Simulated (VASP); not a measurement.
# CsPbBr3 (I4/mcm) in VASP: single point with PBEsol

Aim: the single point of CsPbBr3 with PBEsol.

Everything below comes from runs of VASP 6.6.1. Logs are shortened: lines on timing, memory, paths and dates and some standing lists are left out, and cuts for length are marked.

## (1) The cell of the first run

Symmetry: I4/mcm, No. 140, tetragonal system. Conventional cell: a = 8.114 Å, b = 8.114 Å, c = 11.908 Å, α = 90.00°, β = 90.00°, γ = 90.00°. Within 4.8 Å of Cs (site symmetry -42m) lie 12 Br at 3.65 to 4.69 Å. Within 3.9 Å of Pb (site symmetry 4/m) lie 6 Br at 2.97 to 2.98 Å. Within 3.9 Å of Br (site symmetry 422) lie 2 Pb at 2.98 Å. Br (site symmetry m2m) has 2 Pb at 2.97 Å and 2 Cs at 3.65 Å within 3.9 Å.

## (2) Single point, PBEsol

The input, INCAR:

```
ALGO = Normal ; EDIFF = 1E-6
ENCUT = 500 ; GGA = PS
GGA_COMPAT = F ; ISIF = 2
ISMEAR = 0 ; LASPH = T
LCHARG = F ; LREAL = F
LWAVE = F ; NBANDS = 55
NELM = 120 ; PREC = Accurate
SIGMA = 0.02
```

The input, KPOINTS:

```
k-points
0
Gamma
  6 6 6
```

The input, POSCAR:

```
CsPbBr3
1.0
   -4.0572464289      4.0572464289      5.9540720464
    4.0572464289     -4.0572464289      5.9540720464
    4.0572464289      4.0572464289     -5.9540720464
Cs Pb Br
2 2 6
Direct
    0.7500000000      0.2500000000      0.5000000000
    0.2500000000      0.7500000000      0.5000000000
    0.0000000000      0.0000000000      0.0000000000
    0.5000000000      0.5000000000      0.0000000000
    0.2500000000      0.2500000000      0.0000000000
    0.7500000000      0.7500000000      0.0000000000
    0.6844027349      0.1844027349      0.8688054699
    0.3155972651      0.8155972651      0.1311945301
    0.1844027349      0.3155972651      0.5000000000
    0.8155972651      0.6844027349      0.5000000000
```

Potentials or basis: VASP PAW PBE potentials, release 64 (Cs_sv, Pb_d, Br).

On the command line:

```
$ cat potpaw_PBE.64/Cs_sv/POTCAR potpaw_PBE.64/Pb_d/POTCAR potpaw_PBE.64/Br/POTCAR > POTCAR
$ mpirun -np 1 vasp_std > vasp.out
```

OUTCAR:

```text
EDIFF = 1E-6
   ENCUT = 500
   GGA = PS
   ISIF = 2
   ISMEAR = 0
   LASPH = T
   LREAL = F
   NELM = 120
   PREC = Accurate

 ion  position               nearest neighbor table
   1  0.750  0.250  0.500-
   2  0.250  0.750  0.500-
   3  0.000  0.000  0.000-   7 2.97   8 2.97   9 2.97  10 2.97   5 2.98   6 2.98
   4  0.500  0.500  0.000-   7 2.97   8 2.97  10 2.97   9 2.97   5 2.98   6 2.98
   5  0.250  0.250  0.000-   3 2.98   4 2.98
   6  0.750  0.750  0.000-   3 2.98   4 2.98
   7  0.684  0.184  0.869-   3 2.97   4 2.97
   8  0.316  0.816  0.131-   3 2.97   4 2.97
   9  0.184  0.316  0.500-   4 2.97   3 2.97
  10  0.816  0.684  0.500-   3 2.97   4 2.97

  LATTYP: Found a body centered tetragonal cell.
 ALAT       =     8.1144928578
 C/A-ratio  =     1.4675155061

  Lattice vectors:

 A1 = (  -4.0572464289,   4.0572464289,   5.9540720464)
 A2 = (   4.0572464289,  -4.0572464289,   5.9540720464)
 A3 = (   4.0572464289,   4.0572464289,  -5.9540720464)

Analysis of symmetry for initial positions (statically):
=====================================================================
 Subroutine PRICEL returns:
 Original cell was already a primitive cell.

 Routine SETGRP: Setting up the symmetry group for a
 body centered tetragonal supercell.

 Subroutine GETGRP returns: Found 16 space group operations
 (whereof  8 operations were pure point group operations)
 out of a pool of 16 trial point group operations.

The static configuration has the point symmetry C_4h.
 The point group associated with its full space group is D_4h.

Analysis of symmetry for dynamics (positions and initial velocities):
=====================================================================
 Subroutine PRICEL returns:
 Original cell was already a primitive cell.

 Routine SETGRP: Setting up the symmetry group for a
 body centered tetragonal supercell.

 Subroutine GETGRP returns: Found 16 space group operations
 (whereof  8 operations were pure point group operations)
 out of a pool of 16 trial point group operations.

The dynamic configuration has the point symmetry C_4h.
 The point group associated with its full space group is D_4h.

 Subroutine INISYM returns: Found 16 space group operations
 (whereof  8 operations are pure point group operations),
 and found     1 'primitive' translations

----------------------------------------------------------------------------------------

                                     Primitive cell

  volume of cell :     392.0458

  direct lattice vectors                    reciprocal lattice vectors
    -4.057246429  4.057246429  5.954072046     0.000000000  0.123236291  0.083976142
     4.057246429 -4.057246429  5.954072046     0.123236291  0.000000000  0.083976142
     4.057246429  4.057246429 -5.954072046     0.123236291  0.123236291  0.000000000

  length of vectors
     8.268825255  8.268825255  8.268825255     0.149128052  0.149128052  0.174282434

  position of ions in fractional coordinates (direct lattice)
     0.750000000  0.250000000  0.500000000
     0.250000000  0.750000000  0.500000000
     0.000000000  0.000000000  0.000000000
     0.500000000  0.500000000  0.000000000
     0.250000000  0.250000000  0.000000000
     0.750000000  0.750000000  0.000000000
     0.684402735  0.184402735  0.868805470
     0.315597265  0.815597265  0.131194530
     0.184402735  0.315597265  0.500000000
     0.815597265  0.684402735  0.500000000

  ion indices of the primitive-cell ions
   primitive index   ion index
                 1           1
                 2           2
                 3           3
                 4           4
                 5           5
                 6           6
                 7           7
                 8           8
                 9           9
                10          10

----------------------------------------------------------------------------------------

 KPOINTS: k-points

Automatic generation of k-mesh.
 Grid dimensions read from file:
 generate k-points for:    6    6    6

 Generating k-lattice:

  Cartesian coordinates                     Fractional coordinates (reciprocal lattice)
     0.000000000  0.020539382  0.013996024     0.166666667  0.000000000  0.000000000
     0.020539382  0.000000000  0.013996024     0.000000000  0.166666667  0.000000000
     0.020539382  0.020539382  0.000000000     0.000000000  0.000000000  0.166666667

  Length of vectors
     0.024854675  0.024854675  0.029047072

  Shift w.r.t. Gamma in fractional coordinates (k-lattice)
     0.000000000  0.000000000  0.000000000

 Subroutine IBZKPT returns following result:
 ===========================================

 Found     30 irreducible k-points:

 Following reciprocal coordinates:
            Coordinates               Weight
  0.000000  0.000000  0.000000      1.000000
  0.166667 -0.000000  0.000000      8.000000
  0.333333 -0.000000  0.000000      8.000000
  0.500000  0.000000  0.000000      4.000000
  0.166667  0.166667  0.000000      8.000000
  0.333333  0.166667  0.000000     16.000000
[... 16 lines left out ...]
 -0.333333 -0.333333  0.166667      8.000000
 -0.166667 -0.333333  0.166667      8.000000
 [... further k-points ...]
   k-points           NKPTS =     30   k-points in BZ     NKDIM =     30   number of bands    NBANDS=     55
   number of dos      NEDOS =    301   number of ions     NIONS =     10
   total plane-waves  NPLWV = 216000
   dimension x,y,z NGX =    60 NGY =   60 NGZ =   60
   dimension x,y,z NGXF=   120 NGYF=  120 NGZF=  120
   ions per type =               2   2   6
   NGX,Y,Z   is equivalent  to a cutoff of  12.06, 12.06, 12.06 a.u.
   NGXF,Y,Z  is equivalent  to a cutoff of  24.13, 24.13, 24.13 a.u.
 SYSTEM =  unknown system
   PREC   = accura    normal or accurate (medium, high low for compatibility)
   ISTART =      0    job   : 0-new  1-cont  2-samecut
   ICHARG =      2    charge: 1-file 2-atom 10-const
   ISPIN  =      1    spin polarized calculation?
   LNONCOLLINEAR =      F non collinear calculations
   LSORBIT =      F    spin-orbit coupling
   LASPH  =      T    aspherical Exc in radial PAW
   ENCUT  =  500.0 eV  36.75 Ry    6.06 a.u.  15.08 15.08 15.08*2*pi/ulx,y,z
   NELM   =    120;   NELMIN=  2; NELMDL= -5     # of ELM steps
   EDIFF  = 0.1E-05   stopping-criterion for ELM
   LREAL  =      F    real-space projection
   EDIFFG = 0.1E-04   stopping-criterion for IOM
   NSW    =      0    number of steps for IOM
   IBRION =     -1    ionic relax: 0-MD 1-quasi-New 2-CG
   NFREE  =      0    steps in history (QN), initial steepest desc. (CG)
   ISIF   =      2    stress and relaxation
   ISYM   =      2    0-nonsym 1-usesym 2-fastsym
   POTIM  = 0.5000    time-step for ionic-motion
   TEBEG  =    0.0;   TEEND  =   0.0 temperature during run
   PSTRESS=    0.0 pullay stress
   NELECT =      88.0000    total number of electrons
   NUPDOWN=      -1.0000    fix difference up-down
   EMIN   =  10.00;   EMAX   =-10.00  energy-range for DOS
   EFERMI =   0.00;   METHOD = LEGACY
   ISMEAR =     0;   SIGMA  =   0.02  broadening in eV -4-tet -1-fermi 0-gaus
   EFERMI_NEDOS =   21; number of points for ismear=-14 and -15
   IALGO  =     38    algorithm
   IMIX   =      4    mixing-type and parameters
     AMIX     =   0.40;   BMIX     =  1.00
     AMIX_MAG =   1.60;   BMIX_MAG =  1.00
  volume/ion in A,a.u.               =      39.20       264.57
  Fermi-wavevector in a.u.,A,eV,Ry     =   0.994924  1.880135 13.468062  0.989875
  Thomas-Fermi vector in A             =   2.126909
   LORBIT       =      0    0 simple, 1 ext, 2 COOP (PROOUT), +10 PAW based schemes
   GGA     = PS    functional components
   LHFCALC =     F    Hartree Fock is set to
   AEXX    =    0.0000 exact exchange contribution
   IVDW    =     0    specifies the selected vdW correction
   LEPSILON=     F    determine dielectric tensor
   LRPA    =     F    only Hartree local field effects (RPA)
 non-spin polarized calculation
 Gauss-broadening in eV      SIGMA  =   0.02
  energy-cutoff  :      500.00
  volume of cell :      392.05
 maximum number of plane-waves:      9977
   NGX = 31   NGY = 31   NGZ = 31

 number of electron      87.9999979 magnetization

 Free energy of the ion-electron system (eV)
  ---------------------------------------------------
  ext. energy  EPLUGINS =         0.00000000
  ---------------------------------------------------
  free energy    TOTEN  =       -33.77544134 eV

  energy without entropy =      -33.77544134  energy(sigma->0) =      -33.77544134

 E-fermi :   1.1418     XC(G=0):  -7.9654

 val. band max:        1.0316728864   @ k =   0.0000   0.0000   0.0000
 cond. band min:       2.6778885142   @ k =   0.0000   0.0000   0.0000
 fundamental gap:      1.6462156278
 Fermi energy:         1.1417976165

 k-point     1 :       0.0000    0.0000    0.0000
  band No.  band energies     occupation
      1     -19.8093      2.00000
      2     -19.8043      2.00000
      3     -15.5603      2.00000
      4     -15.5576      2.00000
      5     -15.4710      2.00000
      6     -15.4640      2.00000
[... 47 lines left out ...]
     54       6.5354      0.00000
     55       6.5477      0.00000

 k-point     2 :       0.1667   -0.0000    0.0000
  band No.  band energies     occupation
      1     -19.8089      2.00000
      2     -19.8046      2.00000
      3     -15.5547      2.00000
      4     -15.5517      2.00000
      5     -15.4775      2.00000
      6     -15.4707      2.00000
[... 47 lines left out ...]
     54       6.5171      0.00000
     55       6.5443      0.00000
[... 1216 lines left out ...]
     54       6.6973      0.00000
     55       6.8215      0.00000

 k-point    24 :      -0.1667   -0.3333    0.1667
  band No.  band energies     occupation
      1     -19.8079      2.00000
      2     -19.8055      2.00000
      3     -15.5515      2.00000
      4     -15.5312      2.00000
      5     -15.5040      2.00000
      6     -15.4707      2.00000
[... 47 lines left out ...]
     54       6.4872      0.00000
     55       6.6926      0.00000

 [... further k-points ...]

------------------------ aborting loop because EDIFF is reached ----------------------------------------

  FORCE on cell =-STRESS in cart. coord.  units (eV):
  Direction    XX          YY          ZZ          XY          YZ          ZX
  --------------------------------------------------------------------------------------
  -------------------------------------------------------------------------------------
  Total       -0.0130841     -0.0130841      0.0507061      0.0000000      0.0000000      0.0000000
  in kB       -0.0534710     -0.0534710      0.2072212      0.0000000      0.0000000      0.0000000
  external PRESSURE =       0.0334264 kB  Pullay stress =       0.0000000 kB

 VOLUME and BASIS-vectors are now :
 -----------------------------------------------------------------------------
  energy-cutoff  :      500.00
  volume of cell :      392.05
      direct lattice vectors                 reciprocal lattice vectors
    -4.057246429  4.057246429  5.954072046     0.000000000  0.123236291  0.083976142
     4.057246429 -4.057246429  5.954072046     0.123236291  0.000000000  0.083976142
     4.057246429  4.057246429 -5.954072046     0.123236291  0.123236291  0.000000000

 POSITION                                       TOTAL-FORCE (eV/Angst)
 -----------------------------------------------------------------------------------
      0.00000      4.05725      2.97704         0.000000     -0.000000      0.000000
      4.05725      0.00000      2.97704         0.000000     -0.000000      0.000000
      0.00000      0.00000      0.00000         0.000000     -0.000000      0.000000
      0.00000      0.00000      5.95407         0.000000     -0.000000      0.000000
      0.00000      0.00000      2.97704         0.000000     -0.000000      0.000000
      0.00000      0.00000      8.93111         0.000000     -0.000000      0.000000
      1.49633      5.55358     -0.00000         0.002232      0.002232     -0.000000
      2.56091     -1.49633      5.95407        -0.002232     -0.002232      0.000000
      2.56091      1.49633      0.00000        -0.002232      0.002232     -0.000000
      1.49633      2.56091      5.95407         0.002232     -0.002232      0.000000
 -----------------------------------------------------------------------------------
    total drift:                               -0.000000     -0.000000      0.000000

  FREE ENERGIE OF THE ION-ELECTRON SYSTEM (eV)
  ---------------------------------------------------
  free  energy   TOTEN  =       -33.7754413425 eV

  energy  without entropy=      -33.7754413425  energy(sigma->0) =      -33.77544134
```

It took 23 min on 1 thread of Oxide Virtual Turin-like, shared host; peak memory 0.8 GiB.

Results:

| Property | Result |
| --- | --- |
| Free energy | -33.7754 eV |
| Pressure | 0.0 GPa |
| Largest force | 0.003 eV/Å |
| Band gap on the k mesh | 1.65 eV |

Forces on the atoms (eV/Å):
```
Cs   0.000  0.000  0.000
Cs   0.000  0.000  0.000
Pb   0.000  0.000  0.000
Pb   0.000  0.000  0.000
Br   0.000  0.000  0.000
Br   0.000  0.000  0.000
Br   0.002  0.002  0.000
Br  -0.002 -0.002  0.000
Br  -0.002  0.002  0.000
Br   0.002 -0.002  0.000
```

Levels at points of the mesh, in eV from the valence-band top:
| k point | band 41 | band 42 | band 43 | band 44 | band 45 | band 46 | band 47 | band 48 |
| --- | --- | --- | --- | --- | --- | --- | --- | --- |
| (0.00, 0.00, 0.00) | -1.63 | -1.52 | -1.52 | 0.00 | 1.65 | 1.98 | 1.98 | 3.46 |
| (0.50, 0.00, 0.00) | -1.68 | -1.68 | -1.32 | -1.32 | 3.56 | 3.56 | 3.71 | 3.71 |
| (0.50, 0.50, 0.00) | -1.73 | -1.51 | -1.35 | -0.68 | 2.11 | 2.24 | 2.74 | 4.75 |
| (0.50, 0.50, 0.50) | -1.68 | -1.66 | -1.12 | -0.61 | 2.33 | 2.33 | 2.56 | 4.58 |

Caveat: the PAW data sets were made with another functional, which shifts forces and pressure a little; spin-orbit coupling is left out, which moves the levels of the heavy elements. A k mesh can miss the band edges.
